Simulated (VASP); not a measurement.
A run of VASP 6.6.1 is set up as follows.

Contents of INCAR:

```
SYSTEM = LaHg
PREC = Accurate
ENCUT = 400
EDIFF = 1E-6
ISMEAR = 1
SIGMA = 0.15
LREAL = .FALSE.
LASPH = .TRUE.
NELM = 200
ALGO = Normal
ISIF = 2
LWAVE = .FALSE.
LCHARG = .FALSE.
GGA = PE
NBANDS = 31
GGA_COMPAT = .FALSE.
LMAXMIX = 6
```

Contents of KPOINTS:

```
Automatic mesh
0
G
  3 3 3
  0 0 0
```

File POSCAR:

```
LaHg
1.0
    4.9879300000      0.6741410000     -0.2240900000
    0.3068720000      5.5925000000      1.0723940000
   -0.0184910000     -0.2200460000      4.4024170000
Hg La
2 2
Direct
    0.6419743353      0.7282068176      0.8499988545
    0.5524201612      0.0280138520      0.2538403216
    0.9771329017      0.1347113027      0.8008566929
    0.2124188285      0.5977937827      0.3754486387
```

Potentials or basis: VASP PAW PBE potentials, release 64 (Hg, La).

The run is started by

```console
$ cat potpaw_PBE.64/Hg/POTCAR potpaw_PBE.64/La/POTCAR > POTCAR
$ mpirun -np 1 vasp_std > vasp.out
```

Problem. Predict the pressure.

Solution. 2.9 GPa.

Problem. What does it give for the band gap on the k mesh?

Solution. Zero (bands 23 and 24 overlap by 0.27 eV).

Problem. Estimate the largest force.

Solution. 2.256 eV/Å.

Stress tensor (GPa, compression positive):
```
-0.05  2.53  0.43
 2.53  2.89  0.87
 0.43  0.87  5.78
```

Caveat: the k points lie up to 0.48 Å⁻¹ apart; spin-orbit coupling is left out, which moves the levels of the heavy elements.

Run time: the PBE single point behind this (4 atoms in its input) took 46 s of wall time on one MPI rank of Intel Xeon 8481C. The host was shared, so the time is rough.
